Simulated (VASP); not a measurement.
# ZrTi5C6 (P4/mmm) in VASP: single point with PBE

Aim: the single point of ZrTi5C6 with PBE.

Everything below comes from runs of VASP 6.6.1. Logs are shortened: lines on timing, memory, paths and dates and some standing lists are left out, and cuts for length are marked.

## Step 1: The cell of the first run

The structure is tetragonal, space group P4/mmm (No. 123). The conventional cell has a = 3.124 Å, b = 3.124 Å, c = 13.180 Å, α = 90.00°, β = 90.00°, γ = 90.00°. Zr (site symmetry 4/mmm) has 6 C at 2.21 to 2.31 Å within 2.9 Å. Within 2.8 Å of Ti (site symmetry 4mm) lie 6 C at 2.13 to 2.21 Å. Within 2.8 Å of Ti (site symmetry 4mm) lie 6 C at 2.13 to 2.30 Å. Within 2.8 Å of Ti (site symmetry 4/mmm) lie 6 C at 2.15 to 2.21 Å. Within 2.8 Å of C (site symmetry 4mm) lie 5 Ti at 2.13 to 2.21 Å and 1 Zr at 2.31 Å. Within 2.9 Å of C (site symmetry 4/mmm) lie 4 Zr at 2.21 Å and 2 Ti at 2.30 Å. C (site symmetry 4mm) has 6 Ti at 2.13 to 2.21 Å within 2.8 Å. Within 2.8 Å of C (site symmetry 4/mmm) lie 6 Ti at 2.14 to 2.21 Å.

## Step 2: Single point, PBE

Contents of INCAR:

```
SYSTEM = ZrTi5C6
ALGO = Normal
EDIFF = 1E-6
ENCUT = 520
GGA = PE
ISIF = 2
ISMEAR = 0
LASPH = .True.
LCHARG = .True.
LELF = .True.
LREAL = .False.
LVHAR = .True.
LWAVE = .False.
NBANDS = 60
NELM = 80
PREC = Accurate
SIGMA = 0.1
```

Contents of KPOINTS:

```
k-points
0
Gamma
  12 12 4
  0 0 0
```

Contents of POSCAR:

```
ZrTi5C6
1.0
    3.1239201000      0.0000000000      0.0000000000
    0.0000000000      3.1239201000      0.0000000000
    0.0000000000      0.0000000000     13.1798732000
Zr Ti C
1 5 6
Direct
    0.0000000000      0.0000000000      0.0000000000
    0.0000000000      0.0000000000      0.6626400000
    0.5000000000      0.5000000000      0.8251530000
    0.5000000000      0.5000000000      0.1748470000
    0.0000000000      0.0000000000      0.3373600000
    0.5000000000      0.5000000000      0.5000000000
    0.0000000000      0.0000000000      0.8245730000
    0.5000000000      0.5000000000      0.0000000000
    0.0000000000      0.0000000000      0.1754270000
    0.5000000000      0.5000000000      0.3366850000
    0.0000000000      0.0000000000      0.5000000000
    0.5000000000      0.5000000000      0.6633150000
```

Potentials or basis: VASP PAW PBE potentials, release 64 (Zr_sv, Ti_sv, C).

The run is started by

```
cat potpaw_PBE.64/Zr_sv/POTCAR potpaw_PBE.64/Ti_sv/POTCAR potpaw_PBE.64/C/POTCAR > POTCAR
mpirun -np 1 vasp_std > vasp.out
```

OUTCAR:

```text
SYSTEM = ZrTi5C6
   EDIFF = 1E-6
   ENCUT = 520
   GGA = PE
   ISIF = 2
   ISMEAR = 0
   LASPH = .True.
   LREAL = .False.
   NELM = 80
   PREC = Accurate

 ion  position               nearest neighbor table
   1  0.000  0.000  0.000-   8 2.21   8 2.21   8 2.21   8 2.21   9 2.31   7 2.31   4 3.19   4 3.19
                             3 3.19   4 3.19   3 3.19   3 3.19   4 3.19   3 3.19
   2  0.000  0.000  0.663-   7 2.13  11 2.14  12 2.21  12 2.21  12 2.21  12 2.21
   3  0.500  0.500  0.825-  12 2.13   7 2.21   7 2.21   7 2.21   7 2.21   8 2.30   1 3.19   1 3.19
                             1 3.19   1 3.19
   4  0.500  0.500  0.175-  10 2.13   9 2.21   9 2.21   9 2.21   9 2.21   8 2.30   1 3.19   1 3.19
                             1 3.19   1 3.19
   5  0.000  0.000  0.337-   9 2.13  11 2.14  10 2.21  10 2.21  10 2.21  10 2.21
   6  0.500  0.500  0.500-  10 2.15  12 2.15  11 2.21  11 2.21  11 2.21  11 2.21
   7  0.000  0.000  0.825-   2 2.13   3 2.21   3 2.21   3 2.21   3 2.21   1 2.31
   8  0.500  0.500  0.000-   1 2.21   1 2.21   1 2.21   1 2.21   4 2.30   3 2.30
   9  0.000  0.000  0.175-   5 2.13   4 2.21   4 2.21   4 2.21   4 2.21   1 2.31
  10  0.500  0.500  0.337-   4 2.13   6 2.15   5 2.21   5 2.21   5 2.21   5 2.21
  11  0.000  0.000  0.500-   2 2.14   5 2.14   6 2.21   6 2.21   6 2.21   6 2.21
  12  0.500  0.500  0.663-   3 2.13   6 2.15   2 2.21   2 2.21   2 2.21   2 2.21

  LATTYP: Found a simple tetragonal cell.
 ALAT       =     3.1239201000
 C/A-ratio  =     4.2190173814

  Lattice vectors:

 A1 = (   3.1239201000,   0.0000000000,   0.0000000000)
 A2 = (   0.0000000000,   3.1239201000,   0.0000000000)
 A3 = (   0.0000000000,   0.0000000000,  13.1798732000)

Analysis of symmetry for initial positions (statically):
=====================================================================
 Subroutine PRICEL returns:
 Original cell was already a primitive cell.

 Routine SETGRP: Setting up the symmetry group for a
 simple tetragonal supercell.

 Subroutine GETGRP returns: Found 16 space group operations
 (whereof 16 operations were pure point group operations)
 out of a pool of 16 trial point group operations.

The static configuration has the point symmetry D_4h.

Analysis of symmetry for dynamics (positions and initial velocities):
=====================================================================
 Subroutine PRICEL returns:
 Original cell was already a primitive cell.

 Routine SETGRP: Setting up the symmetry group for a
 simple tetragonal supercell.

 Subroutine GETGRP returns: Found 16 space group operations
 (whereof 16 operations were pure point group operations)
 out of a pool of 16 trial point group operations.

The dynamic configuration has the point symmetry D_4h.

 Subroutine INISYM returns: Found 16 space group operations
 (whereof 16 operations are pure point group operations),
 and found     1 'primitive' translations

----------------------------------------------------------------------------------------

                                     Primitive cell

  volume of cell :     128.6208

  direct lattice vectors                    reciprocal lattice vectors
     3.123920100  0.000000000  0.000000000     0.320110620  0.000000000  0.000000000
     0.000000000  3.123920100  0.000000000     0.000000000  0.320110620  0.000000000
     0.000000000  0.000000000 13.179873200     0.000000000  0.000000000  0.075873264

  length of vectors
     3.123920100  3.123920100 13.179873200     0.320110620  0.320110620  0.075873264

  position of ions in fractional coordinates (direct lattice)
     0.000000000  0.000000000  0.000000000
     0.000000000  0.000000000  0.662640000
     0.500000000  0.500000000  0.825153000
     0.500000000  0.500000000  0.174847000
     0.000000000  0.000000000  0.337360000
     0.500000000  0.500000000  0.500000000
     0.000000000  0.000000000  0.824573000
     0.500000000  0.500000000  0.000000000
     0.000000000  0.000000000  0.175427000
     0.500000000  0.500000000  0.336685000
     0.000000000  0.000000000  0.500000000
     0.500000000  0.500000000  0.663315000

  ion indices of the primitive-cell ions
   primitive index   ion index
                 1           1
                 2           2
                 3           3
                 4           4
                 5           5
                 6           6
                 7           7
                 8           8
                 9           9
                10          10
                11          11
                12          12

----------------------------------------------------------------------------------------

 KPOINTS: k-points

Automatic generation of k-mesh.
 Grid dimensions read from file:
 generate k-points for:   12   12    4

 Generating k-lattice:

  Cartesian coordinates                     Fractional coordinates (reciprocal lattice)
     0.026675885  0.000000000  0.000000000     0.083333333  0.000000000  0.000000000
     0.000000000  0.026675885  0.000000000     0.000000000  0.083333333  0.000000000
     0.000000000  0.000000000  0.018968316     0.000000000  0.000000000  0.250000000

  Length of vectors
     0.026675885  0.026675885  0.018968316

  Shift w.r.t. Gamma in fractional coordinates (k-lattice)
     0.000000000  0.000000000  0.000000000

 Subroutine IBZKPT returns following result:
 ===========================================

 Found     84 irreducible k-points:

 Following reciprocal coordinates:
            Coordinates               Weight
  0.000000  0.000000  0.000000      1.000000
  0.083333  0.000000  0.000000      4.000000
  0.166667  0.000000  0.000000      4.000000
  0.250000  0.000000  0.000000      4.000000
  0.333333  0.000000  0.000000      4.000000
  0.416667  0.000000  0.000000      4.000000
[... 16 lines left out ...]
  0.333333  0.333333  0.000000      4.000000
  0.416667  0.333333  0.000000      8.000000
 [... further k-points ...]
   k-points           NKPTS =     84   k-points in BZ     NKDIM =     84   number of bands    NBANDS=     60
   number of dos      NEDOS =    301   number of ions     NIONS =     12
   total plane-waves  NPLWV =  56448
   dimension x,y,z NGX =    24 NGY =   24 NGZ =   98
   dimension x,y,z NGXF=    48 NGYF=   48 NGZF=  196
   ions per type =               1   5   6
   NGX,Y,Z   is equivalent  to a cutoff of  12.77, 12.77, 12.36 a.u.
   NGXF,Y,Z  is equivalent  to a cutoff of  25.54, 25.54, 24.72 a.u.
 SYSTEM =  ZrTi5C6
   PREC   = accura    normal or accurate (medium, high low for compatibility)
   ISTART =      0    job   : 0-new  1-cont  2-samecut
   ICHARG =      2    charge: 1-file 2-atom 10-const
   ISPIN  =      1    spin polarized calculation?
   LNONCOLLINEAR =      F non collinear calculations
   LSORBIT =      F    spin-orbit coupling
   LASPH  =      T    aspherical Exc in radial PAW
   ENCUT  =  520.0 eV  38.22 Ry    6.18 a.u.   5.81  5.81 24.51*2*pi/ulx,y,z
   NELM   =     80;   NELMIN=  2; NELMDL= -5     # of ELM steps
   EDIFF  = 0.1E-05   stopping-criterion for ELM
   LREAL  =      F    real-space projection
   EDIFFG = 0.1E-04   stopping-criterion for IOM
   NSW    =      0    number of steps for IOM
   IBRION =     -1    ionic relax: 0-MD 1-quasi-New 2-CG
   NFREE  =      0    steps in history (QN), initial steepest desc. (CG)
   ISIF   =      2    stress and relaxation
   ISYM   =      2    0-nonsym 1-usesym 2-fastsym
   POTIM  = 0.5000    time-step for ionic-motion
   TEBEG  =    0.0;   TEEND  =   0.0 temperature during run
   PSTRESS=    0.0 pullay stress
   NELECT =      96.0000    total number of electrons
   NUPDOWN=      -1.0000    fix difference up-down
   EMIN   =  10.00;   EMAX   =-10.00  energy-range for DOS
   EFERMI =   0.00;   METHOD = LEGACY
   ISMEAR =     0;   SIGMA  =   0.10  broadening in eV -4-tet -1-fermi 0-gaus
   EFERMI_NEDOS =   21; number of points for ismear=-14 and -15
   IALGO  =     38    algorithm
   IMIX   =      4    mixing-type and parameters
     AMIX     =   0.40;   BMIX     =  1.00
     AMIX_MAG =   1.60;   BMIX_MAG =  1.00
  volume/ion in A,a.u.               =      10.72        72.33
  Fermi-wavevector in a.u.,A,eV,Ry     =   1.485006  2.806255 30.004152  2.205243
  Thomas-Fermi vector in A             =   2.598472
   LORBIT       =      0    0 simple, 1 ext, 2 COOP (PROOUT), +10 PAW based schemes
   GGA     = PE    functional components
   LHFCALC =     F    Hartree Fock is set to
   AEXX    =    0.0000 exact exchange contribution
   IVDW    =     0    specifies the selected vdW correction
   LEPSILON=     F    determine dielectric tensor
   LRPA    =     F    only Hartree local field effects (RPA)
 non-spin polarized calculation
 Gauss-broadening in eV      SIGMA  =   0.10
  energy-cutoff  :      520.00
  volume of cell :      128.62
 maximum number of plane-waves:      3512
 NGX is ok and might be reduce to    24

 number of electron      95.9999996 magnetization

 Free energy of the ion-electron system (eV)
  ---------------------------------------------------
  ext. energy  EPLUGINS =         0.00000000
  ---------------------------------------------------
  free energy    TOTEN  =      -112.40652119 eV

  energy without entropy =     -112.39607812  energy(sigma->0) =     -112.40129965

 E-fermi :   9.3654     XC(G=0): -12.5375

 val. band max:        9.3642844716   @ k =   0.0833   0.0000   0.2500
 cond. band min:       9.3675425457   @ k =   0.0833   0.0000   0.5000
 fundamental gap:      0.0032580741
 Fermi energy:         9.3654253190

 k-point     1 :       0.0000    0.0000    0.0000
  band No.  band energies     occupation
      1     -47.3508      2.00000
      2     -47.3475      2.00000
      3     -47.3192      2.00000
      4     -47.2772      2.00000
      5     -47.2568      2.00000
      6     -38.2150      2.00000
[... 52 lines left out ...]
     59      11.1190      0.00000
     60      11.3389      0.00000

 k-point     2 :       0.0833    0.0000    0.0000
  band No.  band energies     occupation
      1     -47.3487      2.00000
      2     -47.3458      2.00000
      3     -47.3175      2.00000
      4     -47.2764      2.00000
      5     -47.2568      2.00000
      6     -38.2100      2.00000
[... 52 lines left out ...]
     59      11.6894      0.00000
     60      11.9402      0.00000

 k-point     3 :       0.1667    0.0000    0.0000
  band No.  band energies     occupation
      1     -47.3431      2.00000
      2     -47.3410      2.00000
      3     -47.3127      2.00000
      4     -47.2743      2.00000
      5     -47.2570      2.00000
      6     -38.1962      2.00000
[... 1312 lines left out ...]
     59      12.5207      0.00000
     60      12.6256      0.00000

 k-point    24 :       0.4167    0.3333    0.0000
  band No.  band energies     occupation
      1     -47.3081      2.00000
      2     -47.3080      2.00000
      3     -47.2716      2.00000
      4     -47.2537      2.00000
      5     -47.2528      2.00000
      6     -38.0885      2.00000
[... 52 lines left out ...]
     59      12.5956      0.00000
     60      12.6347      0.00000

 [... further k-points ...]

------------------------ aborting loop because EDIFF is reached ----------------------------------------

  FORCE on cell =-STRESS in cart. coord.  units (eV):
  Direction    XX          YY          ZZ          XY          YZ          ZX
  --------------------------------------------------------------------------------------
  -------------------------------------------------------------------------------------
  Total        0.1690977      0.1690977      0.1961982      0.0000000      0.0000000      0.0000000
  in kB        2.1063826      2.1063826      2.4439620      0.0000000      0.0000000      0.0000000
  external PRESSURE =       2.2189091 kB  Pullay stress =       0.0000000 kB

 VOLUME and BASIS-vectors are now :
 -----------------------------------------------------------------------------
  energy-cutoff  :      520.00
  volume of cell :      128.62
      direct lattice vectors                 reciprocal lattice vectors
     3.123920100  0.000000000  0.000000000     0.320110620  0.000000000  0.000000000
     0.000000000  3.123920100  0.000000000     0.000000000  0.320110620  0.000000000
     0.000000000  0.000000000 13.179873200     0.000000000  0.000000000  0.075873264

 POSITION                                       TOTAL-FORCE (eV/Angst)
 -----------------------------------------------------------------------------------
      0.00000      0.00000      0.00000         0.000000     -0.000000     -0.000000
      0.00000      0.00000      8.73351         0.000000     -0.000000     -0.000182
      1.56196      1.56196     10.87541         0.000000     -0.000000      0.004538
      1.56196      1.56196      2.30446        -0.000000      0.000000     -0.004538
      0.00000      0.00000      4.44636         0.000000     -0.000000      0.000182
      1.56196      1.56196      6.58994         0.000000     -0.000000     -0.000000
      0.00000      0.00000     10.86777        -0.000000      0.000000      0.002816
      1.56196      1.56196      0.00000         0.000000     -0.000000     -0.000000
      0.00000      0.00000      2.31211         0.000000      0.000000     -0.002816
      1.56196      1.56196      4.43747         0.000000     -0.000000      0.003636
      0.00000      0.00000      6.58994         0.000000     -0.000000     -0.000000
      1.56196      1.56196      8.74241         0.000000      0.000000     -0.003636
 -----------------------------------------------------------------------------------
    total drift:                                0.000000     -0.000000      0.000000

  FREE ENERGIE OF THE ION-ELECTRON SYSTEM (eV)
  ---------------------------------------------------
  free  energy   TOTEN  =      -112.4065211863 eV

  energy  without entropy=     -112.3960781179  energy(sigma->0) =     -112.40129965
```

Wall time 15 min (1 thread of Intel Xeon 8481C, shared host); peak memory 0.58 GiB.

Results:

| Property | Result |
| --- | --- |
| Free energy | -112.4065 eV |
| Pressure | 0.2 GPa |
| Largest force | 0.005 eV/Å |
| Band gap on the k mesh | zero (bands 48 and 49 overlap by 0.61 eV) |

Forces on the atoms (eV/Å):
```
Zr   0.000  0.000  0.000
Ti   0.000  0.000  0.000
Ti   0.000  0.000  0.005
Ti   0.000  0.000 -0.005
Ti   0.000  0.000  0.000
Ti   0.000  0.000  0.000
C    0.000  0.000  0.003
C    0.000  0.000  0.000
C    0.000  0.000 -0.003
C    0.000  0.000  0.004
C    0.000  0.000  0.000
C    0.000  0.000 -0.004
```
